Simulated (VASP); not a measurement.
# BN (an interface model) in VASP: further runs, part 2 of 2

VASP 6.6.1. The steps go on from the part before.

## (3) Single point, PBE

This run uses another cell than the first one, of 5.97 Å³/atom.

Contents of INCAR:

```
PREC = Accurate ; ENCUT = 520
EDIFF = 1E-6 ; ISMEAR = 0
SIGMA = 0.03 ; LREAL = False
LASPH = True ; NELM = 120
ALGO = Normal ; ISIF = 2
LWAVE = False ; LCHARG = False
GGA = PE ; NBANDS = 36
GGA_COMPAT = False
```

Contents of KPOINTS:

```
Automatic mesh
0
Gamma
  12 12 4
```

Contents of POSCAR:

```
BN
1.0
    2.5625923744     -0.0000000290      0.0000000000
   -1.2812961621      2.2192701102      0.0000000000
    0.0000000000      0.0000000000     12.5899128006
B N
6 6
Direct
    0.0000000000      0.0000000000     -0.0002852695
    0.3333333333      0.6666666667      0.1670978871
    0.6666666667      0.3333333333      0.3332156965
    0.0000000000      0.0000000000      0.4997147305
    0.6666666667      0.3333333333      0.6670978871
    0.3333333333      0.6666666667      0.8332156965
    0.0000000000      0.0000000000      0.1253857967
    0.3333333333      0.6666666667      0.2917096494
    0.6666666667      0.3333333333      0.4578759200
    0.0000000000      0.0000000000      0.6253857967
    0.6666666667      0.3333333333      0.7917096494
    0.3333333333      0.6666666667      0.9578759200
```

Potentials or basis: VASP PAW PBE potentials, release 64 (B, N).

Command:

```
> cat potpaw_PBE.64/B/POTCAR potpaw_PBE.64/N/POTCAR > POTCAR
> mpirun -np 1 vasp_std > vasp.out
```

OUTCAR:

```text
PREC = Accurate
   ENCUT = 520
   EDIFF = 1E-6
   ISMEAR = 0
   LREAL = False
   LASPH = True
   NELM = 120
   ISIF = 2
   GGA = PE

 ion  position               nearest neighbor table
   1  0.000  0.000  1.000-  12 1.57  12 1.57  12 1.57   7 1.58
   2  0.333  0.667  0.167-   8 1.57   7 1.57   7 1.57   7 1.57
   3  0.667  0.333  0.333-   8 1.57   8 1.57   8 1.57   9 1.57
   4  0.000  0.000  0.500-   9 1.57   9 1.57   9 1.57  10 1.58
   5  0.667  0.333  0.667-  11 1.57  10 1.57  10 1.57  10 1.57
   6  0.333  0.667  0.833-  11 1.57  11 1.57  11 1.57  12 1.57
   7  0.000  0.000  0.125-   2 1.57   2 1.57   2 1.57   1 1.58
   8  0.333  0.667  0.292-   2 1.57   3 1.57   3 1.57   3 1.57
   9  0.667  0.333  0.458-   3 1.57   4 1.57   4 1.57   4 1.57
  10  0.000  0.000  0.625-   5 1.57   5 1.57   5 1.57   4 1.58
  11  0.667  0.333  0.792-   5 1.57   6 1.57   6 1.57   6 1.57
  12  0.333  0.667  0.958-   6 1.57   1 1.57   1 1.57   1 1.57

  LATTYP: Found a hexagonal cell.
 ALAT       =     2.5625923744
 C/A-ratio  =     4.9129595976

  Lattice vectors:

 A1 = (   2.5625923744,  -0.0000000290,   0.0000000000)
 A2 = (  -1.2812961621,   2.2192701102,   0.0000000000)
 A3 = (   0.0000000000,   0.0000000000,  12.5899128006)

Analysis of symmetry for initial positions (statically):
=====================================================================
 Subroutine PRICEL returns:
 Original cell was already a primitive cell.

 Routine SETGRP: Setting up the symmetry group for a
 hexagonal supercell.

 Subroutine GETGRP returns: Found 12 space group operations
 (whereof  6 operations were pure point group operations)
 out of a pool of 24 trial point group operations.

The static configuration has the point symmetry C_3v.
 The point group associated with its full space group is C_6v.

[... 160 lines left out ...]
   AEXX    =    0.0000 exact exchange contribution
   IVDW    =     0    specifies the selected vdW correction
   LEPSILON=     F    determine dielectric tensor
   LRPA    =     F    only Hartree local field effects (RPA)
 non-spin polarized calculation
 Gauss-broadening in eV      SIGMA  =   0.03
  energy-cutoff  :      520.00
  volume of cell :       71.60
 maximum number of plane-waves:      1944
 NGX is ok and might be reduce to    20
   NGX =  9   NGY =  9   NGZ = 47

 number of electron      47.9999993 magnetization

 Free energy of the ion-electron system (eV)
  ---------------------------------------------------
  ext. energy  EPLUGINS =         0.00000000
  ---------------------------------------------------
  free energy    TOTEN  =      -104.64952803 eV

  energy without entropy =     -104.64952803  energy(sigma->0) =     -104.64952803

 E-fermi :   7.4523     XC(G=0): -12.7686

 val. band max:        7.3248855011   @ k =   0.0000   0.0000   0.0000
 cond. band min:      12.5048821385   @ k =   0.5000   0.0000   0.0000
 fundamental gap:      5.1799966374
 Fermi energy:         7.4523158651

 k-point     1 :       0.0000    0.0000    0.0000
  band No.  band energies     occupation
      1     -12.8457      2.00000
      2     -12.2086      2.00000
      3     -12.1576      2.00000
      4     -10.3654      2.00000
      5     -10.3190      2.00000
      6      -8.6845      2.00000
[... 925 lines left out ...]
     35      18.7861      0.00000
     36      18.9357      0.00000

 [... further k-points ...]

------------------------ aborting loop because EDIFF is reached ----------------------------------------

  FORCE on cell =-STRESS in cart. coord.  units (eV):
  Direction    XX          YY          ZZ          XY          YZ          ZX
  --------------------------------------------------------------------------------------
  -------------------------------------------------------------------------------------
  Total       -0.3449079     -0.3449079      0.2026851      0.0000000      0.0000000      0.0000000
  in kB       -7.7179394     -7.7179394      4.5354463      0.0000000      0.0000000      0.0000000
  external PRESSURE =      -3.6334775 kB  Pullay stress =       0.0000000 kB

 VOLUME and BASIS-vectors are now :
 -----------------------------------------------------------------------------
  energy-cutoff  :      520.00
  volume of cell :       71.60
      direct lattice vectors                 reciprocal lattice vectors
     2.562592374 -0.000000029  0.000000000     0.390229838  0.225299296  0.000000000
    -1.281296162  2.219270110  0.000000000     0.000000005  0.450598601  0.000000000
     0.000000000  0.000000000 12.589912801     0.000000000  0.000000000  0.079428668

 POSITION                                       TOTAL-FORCE (eV/Angst)
 -----------------------------------------------------------------------------------
      0.00000      0.00000     12.58632        -0.000000      0.000000      0.002946
      0.00000      1.47951      2.10375        -0.000000      0.000000      0.000190
      1.28130      0.73976      4.19516        -0.000000     -0.000000      0.000289
      0.00000      0.00000      6.29136        -0.000000     -0.000000      0.002946
      1.28130      0.73976      8.39870        -0.000000     -0.000000      0.000190
      0.00000      1.47951     10.49011         0.000000     -0.000000      0.000289
      0.00000      0.00000      1.57860        -0.000000     -0.000000     -0.002443
      0.00000      1.47951      3.67260         0.000000     -0.000000     -0.000040
      1.28130      0.73976      5.76462        -0.000000      0.000000     -0.000943
      0.00000      0.00000      7.87355        -0.000000     -0.000000     -0.002443
      1.28130      0.73976      9.96756        -0.000000      0.000000     -0.000040
      0.00000      1.47951     12.05957         0.000000     -0.000000     -0.000943
 -----------------------------------------------------------------------------------
    total drift:                               -0.000000     -0.000000      0.000077

  FREE ENERGIE OF THE ION-ELECTRON SYSTEM (eV)
  ---------------------------------------------------
  free  energy   TOTEN  =      -104.6495280259 eV

  energy  without entropy=     -104.6495280259  energy(sigma->0) =     -104.64952803
```

OSZICAR:

```text
N       E                     dE             d eps       ncg     rms          rms(c)
DAV:   1     0.179540595718E+03    0.17954E+03   -0.25901E+04  4104   0.132E+03
DAV:   2    -0.999347173516E+02   -0.27948E+03   -0.26639E+03  5248   0.300E+02
DAV:   3    -0.110265991866E+03   -0.10331E+02   -0.10280E+02  5456   0.566E+01
DAV:   4    -0.110351465460E+03   -0.85474E-01   -0.85337E-01  5376   0.534E+00
DAV:   5    -0.110352701315E+03   -0.12359E-02   -0.12349E-02  5288   0.587E-01    0.163E+01
DAV:   6    -0.105123190780E+03    0.52295E+01   -0.14287E+01  5112   0.181E+01    0.773E+00
DAV:   7    -0.104734087555E+03    0.38910E+00   -0.84933E-01  5208   0.496E+00    0.468E+00
DAV:   8    -0.104656290362E+03    0.77797E-01   -0.24847E-01  4788   0.267E+00    0.568E-01
DAV:   9    -0.104649004103E+03    0.72863E-02   -0.13613E-02  5336   0.658E-01    0.191E-01
DAV:  10    -0.104649540808E+03   -0.53670E-03   -0.21889E-03  5132   0.245E-01    0.646E-02
DAV:  11    -0.104649515769E+03    0.25039E-04   -0.33059E-04  5312   0.904E-02    0.131E-02
DAV:  12    -0.104649527372E+03   -0.11603E-04   -0.20984E-05  4984   0.299E-02    0.577E-03
DAV:  13    -0.104649528026E+03   -0.65354E-06   -0.65360E-07  3856   0.531E-03
   1 F= -.10464953E+03 E0= -.10464953E+03  d E =-.857523E-12
```

stdout:

```text
POSCAR found type information on POSCAR B N
 POSCAR found :  2 types and      12 ions
 scaLAPACK will be used
 LDA part: xc-table for (Slater+PW92), standard interpolation
 POSCAR, INCAR and KPOINTS ok, starting setup
 FFT: planning ... GRIDC
 FFT: planning ... GRID_SOFT
 FFT: planning ... GRID
 WAVECAR not read
 entering main loop
```

Run time: 3.3 min. Hardware: 1 thread of Intel Xeon 8259CL, shared host; peak memory 0.24 GiB.

What came out:

```
Free energy            : -104.6495 eV
Pressure               : -0.4 GPa
Band gap on the k mesh : 5.18 eV (least direct gap 7.15 eV)
```

Forces in eV/Å, atoms in the order of the input:
```
B    0.000  0.000  0.003
B    0.000  0.000  0.000
B    0.000  0.000  0.000
B    0.000  0.000  0.003
B    0.000  0.000  0.000
B    0.000  0.000  0.000
N    0.000  0.000 -0.002
N    0.000  0.000  0.000
N    0.000  0.000 -0.001
N    0.000  0.000 -0.002
N    0.000  0.000  0.000
N    0.000  0.000 -0.001
```

Stress tensor (GPa, compression positive):
```
-0.77  0.00  0.00
 0.00 -0.77  0.00
 0.00  0.00  0.45
```

Levels at points of the mesh, in eV from the valence-band top:
```
           k point  band 20  band 21  band 22  band 23  band 24  band 25  band 26  band 27  band 28  band 29
(0.00, 0.00, 0.00)    -0.58    -0.58    -0.08     0.00     0.00     8.60     8.60     8.76     9.08     9.26
(0.50, 0.00, 0.00)    -3.19    -2.92    -2.88    -2.53    -1.97     5.18     5.53     6.93     7.55     8.81
(0.00, 0.00, 0.50)    -0.98    -0.18    -0.18    -0.18    -0.18     8.84     8.84     8.84     8.84     8.96
(0.50, 0.00, 0.50)    -3.66    -2.68    -2.68    -2.24    -2.24     5.32     5.32     7.18     7.18     9.16
```
